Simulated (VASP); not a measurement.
## Rh: single point with r2SCAN

Crystal: Rh.

```xyz
4
Lattice="2.6227 0.0000 0.0000 -1.3113 2.2713 0.0000 0.0000 0.0000 8.5724" Properties=species:S:1:pos:R:3 pbc="T T T"
Rh    0.0000    0.0000    0.0000
Rh    0.0000    1.5142    2.1431
Rh    0.0000    0.0000    4.2862
Rh    1.3113    0.7571    6.4293
```

This isn't the form of Rh at room conditions, which is fcc.

| Property | Result |
| --- | --- |
| Program | VASP 6.6.1 |
| Task | single point |
| Functional | r2SCAN |
| Potentials or basis | VASP PAW PBE potentials, release 64 (Rh_sv_GW) |
| Cutoff | 680 eV |
| k mesh | 10 × 10 × 3 |
| Occupations | methfessel-paxton, width 0.1 eV |
| Spin | no spin polarisation |

```
Pressure               : 24.7 GPa
Band gap on the k mesh : zero (bands 34 and 35 overlap by 2.20 eV)
```

Stress tensor (GPa, compression positive):
```
24.44  0.00  0.00
 0.00 24.44  0.00
 0.00  0.00 25.29
```

Levels at points of the mesh, in eV from the Fermi level:
| k point | band 30 | band 31 | band 32 | band 33 | band 34 | band 35 | band 36 | band 37 |
| --- | --- | --- | --- | --- | --- | --- | --- | --- |
| (0.00, 0.00, 0.00) | -3.07 | -3.07 | -1.73 | -1.73 | -1.05 | -1.05 | -0.44 | -0.44 |
| (0.50, 0.00, 0.00) | 0.58 | 0.62 | 0.68 | 0.75 | 0.95 | 0.97 | 1.02 | 1.37 |

It took 6.4 min on 1 thread of Intel(R) Xeon(R) Platinum 8259CL CPU @ 2.50GHz (Skylake/Cascade Lake), on a shared host, peak memory 0.26 GiB.

Caveat: the cell stands under pressure; the PAW data sets were made with another functional, which shifts forces and pressure a little.
